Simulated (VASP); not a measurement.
# Pt (P4/mmm) in VASP: a series of runs, part 2 of 2

VASP 6.6.1.

## Step 3: Electric field gradients, PBE (x and y stretched by +1 %, z held)

Input file INCAR:

```
SYSTEM = Pt
PREC     = Accurate       ! precision mode
ENCUT    = 400            ! plane-wave cutoff, eV
EDIFF    = 1E-8           ! SCF threshold, eV
ISMEAR   = -1             ! smearing method
SIGMA    = 0.08           ! smearing width, eV
LREAL    = .FALSE.        ! projectors in reciprocal space
LASPH    = .TRUE.         ! aspherical terms in the spheres
NELM     = 120            ! most SCF steps
ALGO     = Normal         ! electronic algorithm
ISIF     = 2              ! what is computed and relaxed
LWAVE    = .FALSE.        ! write WAVECAR
LCHARG   = .FALSE.        ! write CHGCAR
GGA      = PE             ! functional
LEFG     = .TRUE.       
NBANDS   = 11             ! bands
GGA_COMPAT= .FALSE.
```

Input file KPOINTS:

```
Automatic mesh
0
G
  12 12 12
  0 0 0
```

Input file POSCAR:

```
Pt
1.0
    2.6511969000      0.0000000000      0.0000000000
    0.0000000000      2.6511969000      0.0000000000
    0.0000000000      0.0000000000      2.6249474257
Pt
1
Direct
    0.0000000000      0.0000000000      0.0000000000
```

Potentials or basis: VASP PAW PBE potentials, release 64 (Pt).

On the command line:

```bash
$ cat potpaw_PBE.64/Pt/POTCAR > POTCAR
$ mpirun -np 1 vasp_std > vasp.out
```

OUTCAR:

```text
SYSTEM = Pt
   PREC = Accurate
   ENCUT = 400
   EDIFF = 1E-8
   ISMEAR = -1
   LREAL = .FALSE.
   LASPH = .TRUE.
   NELM = 120
   ISIF = 2
   GGA = PE

 ion  position               nearest neighbor table
   1  0.000  0.000  0.000-

  LATTYP: Found a simple tetragonal cell.
 ALAT       =     2.6511969000
 C/A-ratio  =     0.9900990099

  Lattice vectors:

 A1 = (   2.6511969000,   0.0000000000,   0.0000000000)
 A2 = (   0.0000000000,   2.6511969000,   0.0000000000)
 A3 = (   0.0000000000,   0.0000000000,   2.6249474257)

Analysis of symmetry for initial positions (statically):
=====================================================================
 Subroutine PRICEL returns:
 Original cell was already a primitive cell.

 Routine SETGRP: Setting up the symmetry group for a
 simple tetragonal supercell.

 Subroutine GETGRP returns: Found 16 space group operations
 (whereof 16 operations were pure point group operations)
 out of a pool of 16 trial point group operations.

The static configuration has the point symmetry D_4h.

Analysis of symmetry for dynamics (positions and initial velocities):
=====================================================================
 Subroutine PRICEL returns:
 Original cell was already a primitive cell.

 Routine SETGRP: Setting up the symmetry group for a
 simple tetragonal supercell.

 Subroutine GETGRP returns: Found 16 space group operations
 (whereof 16 operations were pure point group operations)
 out of a pool of 16 trial point group operations.

The dynamic configuration has the point symmetry D_4h.

 Subroutine INISYM returns: Found 16 space group operations
 (whereof 16 operations are pure point group operations),
[... 161 lines left out ...]
     11      31.1041      0.00000
[... 309 lines left out ...]
 k-point    24 :       0.4167    0.3333    0.0000
  band No.  band energies     occupation
      1       2.9087      2.00000
      2       3.1308      2.00000
      3       6.5407      2.00000
      4       6.8571      1.99999
      5       6.9115      1.99998
      6       9.3856      0.00000
      7      14.1415      0.00000
      8      19.3869      0.00000
      9      23.2450      0.00000
     10      28.5366      0.00000
     11      31.2739      0.00000

 [... further k-points ...]

------------------------ aborting loop because EDIFF is reached ----------------------------------------

  FORCE on cell =-STRESS in cart. coord.  units (eV):
  Direction    XX          YY          ZZ          XY          YZ          ZX
  --------------------------------------------------------------------------------------
  -------------------------------------------------------------------------------------
  Total       -0.5814410     -0.5814410     -0.1907075      0.0000000     -0.0000000     -0.0000000
  in kB      -50.4907327    -50.4907327    -16.5605144      0.0000000     -0.0000000     -0.0000000
  external PRESSURE =     -39.1806599 kB  Pullay stress =       0.0000000 kB

 VOLUME and BASIS-vectors are now :
 -----------------------------------------------------------------------------
  energy-cutoff  :      400.00
  volume of cell :       18.45
      direct lattice vectors                 reciprocal lattice vectors
     2.651196900  0.000000000  0.000000000     0.377188130  0.000000000  0.000000000
     0.000000000  2.651196900  0.000000000     0.000000000  0.377188130  0.000000000
     0.000000000  0.000000000  2.624947426     0.000000000  0.000000000  0.380960011

 POSITION                                       TOTAL-FORCE (eV/Angst)
 -----------------------------------------------------------------------------------
      0.00000      0.00000      0.00000         0.000000      0.000000      0.000000
 -----------------------------------------------------------------------------------
    total drift:                                0.000000      0.000000      0.000000

  FREE ENERGIE OF THE ION-ELECTRON SYSTEM (eV)
  ---------------------------------------------------
  free  energy   TOTEN  =        -5.6594600863 eV

  energy  without entropy=       -5.6305560516  energy(sigma->0) =       -5.64500807

 Electric field gradients (V/A^2)
---------------------------------------------------------------------
 ion       V_xx      V_yy      V_zz      V_xy      V_xz      V_yz
---------------------------------------------------------------------
   1       3.629     3.629    -7.257    -0.000     0.000     0.000
---------------------------------------------------------------------

 Electric field gradients after diagonalization (V/A^2)
 (convention: |V_zz| > |V_xx| > |V_yy|)
----------------------------------------------------------------------
 ion       V_xx      V_yy      V_zz     asymmetry (V_yy - V_xx)/ V_zz
----------------------------------------------------------------------
   1       3.629     3.629    -7.257       0.000
----------------------------------------------------------------------

           NMR quadrupolar parameters

 Cq : quadrupolar parameter    Cq=e*Q*V_zz/h
 eta: asymmetry parameters     (V_yy - V_xx)/ V_zz
 Q  : nuclear electric quadrupole moment in mb (millibarn)
----------------------------------------------------------------------
 ion       Cq(MHz)       eta       Q (mb)
----------------------------------------------------------------------
   1      -0.018       0.000       1.000
----------------------------------------------------------------------
```

OSZICAR:

```text
N       E                     dE             d eps       ncg     rms          rms(c)
DAV:   1     0.280907657383E+02    0.28091E+02   -0.44311E+03  4803   0.651E+02
DAV:   2    -0.561588436117E+01   -0.33707E+02   -0.32200E+02  4945   0.144E+02
DAV:   3    -0.600523662335E+01   -0.38935E+00   -0.38731E+00  5007   0.146E+01
DAV:   4    -0.600721403756E+01   -0.19774E-02   -0.19772E-02  4921   0.122E+00
DAV:   5    -0.600723566691E+01   -0.21629E-04   -0.21628E-04  5057   0.122E-01    0.836E+00
DAV:   6    -0.568013900503E+01    0.32710E+00   -0.91276E-01  4543   0.723E+00    0.442E+00
DAV:   7    -0.566192136050E+01    0.18218E-01   -0.57113E-02  4952   0.181E+00    0.218E+00
DAV:   8    -0.565954854350E+01    0.23728E-02   -0.28996E-03  4858   0.446E-01    0.321E-01
DAV:   9    -0.565945723181E+01    0.91312E-04   -0.53413E-05  4843   0.640E-02    0.336E-02
DAV:  10    -0.565946035529E+01   -0.31235E-05   -0.20601E-06  5101   0.131E-02    0.458E-03
DAV:  11    -0.565946016424E+01    0.19105E-06   -0.55837E-08  5087   0.178E-03    0.136E-03
DAV:  12    -0.565946010631E+01    0.57931E-07   -0.54970E-09  4088   0.553E-04    0.332E-04
DAV:  13    -0.565946009383E+01    0.12471E-07   -0.68909E-10  2585   0.200E-04    0.139E-04
DAV:  14    -0.565946008634E+01    0.74934E-08   -0.38513E-11  2519   0.538E-05
   1 F= -.56594601E+01 E0= -.56450081E+01  d E =-.289040E-01
```

Run time: 12 s. Hardware: 1 thread of Intel Xeon 8481C, shared host; peak memory 0.14 GiB.

Results:

- Free energy: -5.6595 eV
- Pressure: -3.9 GPa
- Band gap on the k mesh: zero (bands 5 and 6 overlap by 2.95 eV)
- Largest electric field gradient by atom: Pt -7.3 V/Å²

Electric field gradients, principal values (V/Å²):
```csv
atom,least,middle,greatest (by size)
1 Pt,3.629,3.629,-7.257
```

Caveat: the cell differs from its parent crystal (x and y stretched by +1 %, z held); the cell stands under tension; without QUAD_EFG the Cq values of the log hold for a quadrupole moment of 1 mb, not for the nuclei; spin-orbit coupling is left out, which moves the levels of the heavy elements.
